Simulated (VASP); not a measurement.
Runs of VASP 6.6.1 on Mg. The structure is that of space group I4/mmm (No. 139), or close to it. The cells are those of the table. 

```tsv
level	potentials or basis	cell	cutoff (eV)	smearing	gap on the mesh (eV)	pressure (GPa)
r2SCAN	VASP PAW PBE potentials, release 64 (Mg_sv)	a = 3.092 Å, angles 107.2, 107.2, 114.2°, 1 atom	920	gaussian 0.01 eV	none	0.1
RPBE	VASP PAW PBE potentials, release 64 (Mg)	a = 3.092 Å, angles 107.2, 107.2, 114.2°, 1 atom	600	gaussian 0.02 eV	none	(a)
PBE+D3(BJ)	VASP PAW PBE potentials, release 64 (Mg)	a = 3.050 Å, angles 107.2, 107.2, 114.2°, 1 atom	600	fermi-dirac 0.1 eV	none	-0.1
PBE	VASP PAW PBE potentials, release 64 (Mg)	a = 3.092 Å, angles 107.2, 107.2, 114.2°, 1 atom	600	gaussian 0.1 eV	none	0.4
```

Alike in all rows: no spin polarisation.

Estimate the missing entries.

(a) 1.6.

Caveats: the PAW data sets were made with another functional, which shifts forces and pressure a little (at least some runs).

A gap of «none» marks levels without a gap at the run's occupations.

The runs don't all hold the same shells in valence.

Wall times: PBE+D3(BJ) single point, 12 s; PBE single point, 13 s; RPBE single point, 13 s; r2SCAN single point, 4.6 min. They ran on one MPI rank of various AMD EPYC and Intel Xeon processors. Launch command: `mpirun -np 1 vasp_std > vasp.out`. Each time covers all that its run computed. The hosts were shared with other jobs.
